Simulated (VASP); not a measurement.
Set up this calculation in VASP 6.6.1, as the native input.

```yaml
Task: single point
Functional: PBE
Potentials_or_basis: VASP PAW PBE potentials, release 64 (Ge_d)
Cutoff: 500 eV
k_mesh: 6 × 6 × 6
Occupations: gaussian, width 0.1 eV
Spin: no spin polarisation
Dipole_correction: no
Further_INCAR_settings: ALGO = Normal; EDIFF = 1e-06; NBANDS = 21
```

The structure of Ge lies in POSCAR:

```
Ge
1.0
    0.0000000000      2.8290000000      2.8290000000
    2.8290000000      0.0000000000      2.8290000000
    2.8290000000      2.8290000000      0.0000000000
Ge
2
Direct
    0.0000000000      0.0000000000      0.0000000000
    0.2500000000      0.2500000000      0.2500000000
```

One way to write it, as run:

INCAR

```
PREC     = Accurate       # precision mode
ENCUT    = 500            # plane-wave cutoff, eV
EDIFF    = 1E-6           # SCF threshold, eV
ISMEAR   = 0              # smearing method
SIGMA    = 0.1            # smearing width, eV
LREAL    = False          # projectors in reciprocal space
LASPH    = True           # aspherical terms in the spheres
NELM     = 120            # most SCF steps
ALGO     = Normal         # electronic algorithm
ISIF     = 2              # what is computed and relaxed
LWAVE    = False          # write WAVECAR
LCHARG   = True           # write CHGCAR
GGA      = PE             # functional
LELF     = True           # ELF
LVHAR    = True         
NBANDS   = 21             # bands
GGA_COMPAT= False
```

KPOINTS

```
regular mesh
0
Gamma
  6 6 6
```

Potentials or basis: VASP PAW PBE potentials, release 64 (Ge_d).

Launch:

```console
$ cat potpaw_PBE.64/Ge_d/POTCAR > POTCAR
$ mpirun -np 1 vasp_std > vasp.out
```

Results of the run:

| Item | Value |
| --- | --- |
| Pressure | 3.5 GPa |
| Band gap on the k mesh | 0.03 eV |

Caveat: the cell stands under pressure.

Run time: 16 s on 1 thread of Intel Xeon 8481C, on a shared host, peak memory 0.16 GiB.
